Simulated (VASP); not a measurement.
Input of a VASP 6.6.1 run:

The input INCAR:

```
ALGO = Normal ; EDIFF = 1E-7
EDIFFG = -0.03 ; ENCUT = 500
GGA = PE ; GGA_COMPAT = F
IBRION = 2 ; ISIF = 3
ISMEAR = 1 ; LASPH = T
LCHARG = F ; LREAL = F
LWAVE = F ; NELM = 120
NELMIN = 4 ; NSW = 60
PREC = Accurate ; SIGMA = 0.05
```

KPOINTS

```
k-points
0
Gamma
  8 8 5
```

Contents of POSCAR:

```
ZrB
1.0
    3.4700000000      0.0000000000      0.0000000000
   -1.7350000000      3.0051081511      0.0000000000
    0.0000000000      0.0000000000      5.5520000000
Zr B
2 2
Direct
    0.0000000000      0.0000000000      0.0000000000
    0.0000000000      0.0000000000      0.5000000000
    0.3333333333      0.6666666667      0.2500000000
    0.6666666667      0.3333333333      0.7500000000
```

Potentials or basis: VASP PAW PBE potentials, release 64 (Zr_sv, B).

Command:

```bash
$ cat potpaw_PBE.64/Zr_sv/POTCAR potpaw_PBE.64/B/POTCAR > POTCAR
$ mpirun -np 1 vasp_std > vasp.out
```

Task: Predict the space group after relaxing (to 0.1 Å).

Result: P6_3/mmc (No. 194).

Task: Estimate the relaxed volume.

Result: 15.38 Å³/atom.

Task: Estimate the relaxed cell.

Result: a = 3.392 Å, b = 3.392 Å, c = 6.174 Å, α = 90.00°, β = 90.00°, γ = 120.00°.

Task: Estimate the band gap on the k mesh.

Result: Zero (bands 15 and 16 overlap by 2.16 eV).

Step by step:
| step | energy change (eV) | largest force (eV/Å) | pressure (GPa) | volume (Å³) |
| --- | --- | --- | --- | --- |
| 1 | 0.0000 | 0.0000 | 10.55 | 57.89 |
| 2 | -0.4859 | 0.0000 | -8.46 | 65.97 |
| 3 | -0.5291 | 0.0000 | -5.04 | 64.17 |
| 4 | -0.6048 | 0.0000 | 0.51 | 61.26 |
| 5 | -0.6127 | 0.0000 | -0.99 | 61.92 |
| 6 | -0.6127 | 0.0000 | -1.10 | 61.97 |
| 7 | -0.6140 | 0.0000 | 0.71 | 61.23 |
| 8 | -0.6151 | 0.0000 | -0.02 | 61.52 |

Run time: the PBE cell relaxation behind this (4 atoms in its input) took 3.4 min on one MPI rank of Intel Xeon 8481C. The host was shared with other jobs.
